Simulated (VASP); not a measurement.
Input of a VASP 6.6.1 run:

File POSCAR:

```
NaCl
1.0
    3.8922714746      0.0000000000      0.0000000000
   -1.9461357373      3.3708059754      0.0000000000
    0.0000000000      0.0000000000      6.7368164133
Na Cl
2 2
Direct
    0.0000000000      0.0000000000      0.0000000000
    0.0000000000      0.0000000000      0.5000000000
    0.3333333333      0.6666666667      0.2500000000
    0.6666666667      0.3333333333      0.7500000000
```

The input INCAR.step1:

```
SYSTEM = NaCl
PREC = Accurate
ENCUT = 520
ISMEAR = 0
SIGMA = 0.01
LREAL = .FALSE.
LASPH = .TRUE.
NELM = 80
NBANDS = 22
GGA = PE
ALGO = Normal
EDIFF = 1E-4
LWAVE = .TRUE.
LCHARG = .FALSE.
```

The input INCAR.step2:

```
SYSTEM = NaCl
PREC = Accurate
ENCUT = 520
EDIFF = 1E-6
ISMEAR = 0
SIGMA = 0.01
LREAL = .FALSE.
LASPH = .TRUE.
NELM = 80
ALGO = Normal
ISIF = 2
LWAVE = .FALSE.
LCHARG = .FALSE.
METAGGA = R2SCAN
LMIXTAU = .TRUE.
NBANDS = 22
ISTART = 1
```

Contents of KPOINTS:

```
Automatic mesh
0
G
  6 6 4
  0 0 0
```

Potentials or basis: VASP PAW PBE potentials, release 64 (Na_pv, Cl).

The run is started by

```sh
$ cat potpaw_PBE.64/Na_pv/POTCAR potpaw_PBE.64/Cl/POTCAR > POTCAR
$ cp INCAR.step1 INCAR
$ mpirun -np 1 vasp_std > vasp.out
$ cp INCAR.step2 INCAR
$ mpirun -np 1 vasp_std > vasp.out
```

Task: Predict the band gap on the k mesh.

Result: 5.89 eV.

Task: Estimate the pressure.

Result: -0.2 GPa.

Stress tensor (GPa, compression positive):
```
-0.15  0.00  0.00
 0.00 -0.15  0.00
 0.00  0.00 -0.26
```

Caveat: the PAW data sets were made with another functional, which shifts forces and pressure a little. A k mesh can miss the band edges.

The r2SCAN single point behind this (4 atoms in its input) took 80 s of wall time on one MPI rank of Intel Xeon 6975P-C (Granite Rapids). The host was shared, so the time is rough.
